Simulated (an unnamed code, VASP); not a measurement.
# PdSeO: VASP beside the unnamed code

```
Pd O Se
1.0
     3.17126   -0.02378    0.00000
    -1.60623    2.75829    0.00000
     0.00000    0.00000   29.76649
Pd O Se
1 1 1
Direct
  0.22280 0.77777 0.30814
  0.89221 0.11115 0.34318
  0.55165 0.44442 0.25574
```

Change from the starting cell: shear_xy strain -1.5%.

Alike in both runs: task single point; functional PBE; k mesh 12 × 12 × 1; occupations fermi-dirac, width 0.02 eV; no spin polarisation.

|  | VASP | unnamed code |
| --- | --- | --- |
| version | VASP 6.6.1 | unnamed code |
| potentials or method | VASP PAW PBE potentials, release 64 (Pd, O, Se) | plane waves, PAW |
| plane-wave cutoff (eV) | 520 | 420 |
| valence electrons in the cell | 22 | 40 |

```tsv
	VASP	unnamed code	unnamed code less VASP
rms of the force components (eV/Å)	0.195	0.184	-0.0113
```

Atom by atom the forces differ by 0.014 eV/Å (rms over components). VASP's potentials hold 22 valence electrons a cell and the unnamed code's 40, so a difference there can come from the potentials and not from the codes.

Run times:

|  | VASP | unnamed code |
| --- | --- | --- |
| wall time | not given | 6.8 s |
| run on | 1 core | 4 threads |
| processor | Intel Xeon Platinum 8488C (Sapphire Rapids) | AMD EPYC 9R45 (Zen 5) |
| launch command | `mpirun -np 1 vasp_std > vasp.out` | `dft run input.yaml --threads 4 --pin off --max-ram 5529MiB --backend cpu --events-out ev --progress --plain --runs-dir out` |

Each time is that of a single run on a host shared with other jobs, which can slow it. A time includes anything else that the run computed. The unnamed code was a development build.
